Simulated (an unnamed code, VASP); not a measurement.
## Two plane-wave programs on CaF2

The input INCAR:

```
SYSTEM = CaF2
PREC     = Accurate       ! precision mode
ENCUT    = 600            ! plane-wave cutoff, eV
EDIFF    = 1E-6           ! SCF threshold, eV
ISMEAR   = 0              ! smearing method
SIGMA    = 0.01           ! smearing width, eV
LREAL    = .FALSE.        ! projectors in reciprocal space
LASPH    = .TRUE.         ! aspherical terms in the spheres
NELM     = 120            ! most SCF steps
ALGO     = Normal         ! electronic algorithm
ISIF     = 2              ! what is computed and relaxed
LWAVE    = .FALSE.        ! write WAVECAR
LCHARG   = .FALSE.        ! write CHGCAR
GGA      = PE             ! functional
IVDW     = 13             ! dispersion correction
NBANDS   = 19             ! bands
GGA_COMPAT= .FALSE.
```

File KPOINTS:

```
regular mesh
0
G
  4 4 6
  0 0 0
```

File POSCAR:

```
CaF2
1.0
    3.7495730000      0.0000000000      0.0000000000
    0.0000000000      3.7495730000      0.0000000000
    0.0000000000      0.0000000000      3.0228940000
Ca F
1 2
Direct
    0.0000000000      0.0000000000      0.5000000000
    0.0000000000      0.5000000000      0.0000000000
    0.5000000000      0.0000000000      0.0000000000
```

Input for the unnamed code:

```yaml
crystal:
  lattice:
    - [3.749573, 0.0, 0.0]
    - [0.0, 3.749573, 0.0]
    - [0.0, 0.0, 3.022894]
  atoms:
    - { symbol: Ca, position: [0.0, 0.0, 0.5] }
    - { symbol: F, position: [0.0, 0.5, 0.0] }
    - { symbol: F, position: [0.5, 0.0, 0.0] }
basis:
  ecutwfc: 440
kpoints:
  mp_grid: { grid: [4, 4, 6] }
hamiltonian:
  xc: pbe
  dispersion: d4
scf:
  occupations: { method: fixed }
  mixing: { algorithm: broyden, beta: 0.034, q_tf: 1.1 }
  initial_density: { chi_scale: 0, normalization: atom }
  max_iter: 90
output:
  forces: true
  stress: true
  eigenvalues: true
```

Alike in both runs: task single point; functional PBE; dispersion D4; k mesh 4 × 4 × 6; no spin polarisation.

|  | VASP | unnamed code |
| --- | --- | --- |
| version | VASP 6.6.1 | unnamed code |
| potentials or method | VASP PAW PBE potentials, release 64 (Ca_sv, F), cutoff 600 eV | scalar-relativistic, plane waves, PAW |
| occupations | gaussian, width 0.01 eV | fixed |
| valence electrons in the cell | 24 | 24 |

|  | VASP | unnamed code | unnamed code less VASP |
| --- | --- | --- | --- |
| gap on the k mesh at the Fermi level (eV) | 5.15 | 5.15 | +0.009 |
| least direct gap on the mesh (eV) | 5.74 | 5.75 | +0.009 |
| pressure (GPa) | -1.2 | -1.4 | -0.11 |
| traceless stress, the component that is largest in VASP (GPa) | 0.06 | -0.06 | -0.116 |

Cost of the runs:

|  | unnamed code | VASP |
| --- | --- | --- |
| wall time | 3.3 s | not given |
| run on | 1 thread | 1 core |
| processor | not recorded | Intel Xeon 6975P-C |
| launch command | `dft run input.yaml --threads 1 --pin off --max-ram 1331MiB --backend cpu --events-out ev --progress --plain --runs-dir out` | `mpirun -np 1 vasp_std > vasp.out` |

Each time is that of a single run on a shared host, so it is rough. A time includes anything else that the run computed. The unnamed code was a development build.
